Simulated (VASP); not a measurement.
**C: single point with PBEsol**

System: C, a slab with vacuum.

```
CELL_PARAMETERS angstrom
2.47475 0.00000 0.00000
-1.23738 2.14320 0.00000
0.00000 0.00000 18.00000
ATOMIC_POSITIONS crystal
C 0.33333 0.66667 0.50000
C 0.66667 0.33333 0.50000
```

| Quantity | Value |
| --- | --- |
| Program | VASP 6.6.1 |
| Task | single point |
| Functional | PBEsol |
| Potentials or basis | VASP PAW PBE potentials, release 64 (C) |
| Cutoff | 520 eV |
| k mesh | 12 × 12 × 1 |
| Occupations | gaussian, width 0.1 eV |
| Spin | collinear spin |
| Starting moments | [1.0, 1.0] μB |

```yaml
Band_gap_on_the_k_mesh: zero (filled and empty bands touch)
Net_moment: 0.00 μB per cell
Valence_electrons_inside_the_program's_atomic_spheres: C 2.63
```

Levels at points of the mesh, in eV from the Fermi level:
Spin up:
```csv
k point,band 2,band 3,band 4,band 5,band 6,band 7
"(0.00, 0.00, 0.00)",-7.58,-3.01,-3.01,3.43,4.25,4.62
"(0.50, 0.00, 0.00)",-13.17,-6.37,-2.34,1.65,7.24,11.21
```
Spin down:
```
           k point  band 2  band 3  band 4  band 5  band 6  band 7
(0.00, 0.00, 0.00)   -7.58   -3.01   -3.01    3.43    4.26    4.52
(0.50, 0.00, 0.00)  -13.17   -6.37   -2.34    1.65    7.24   11.21
```

Wall time 75 s on 1 thread of Intel Xeon 8481C (shared host), peak memory 0.24 GiB.
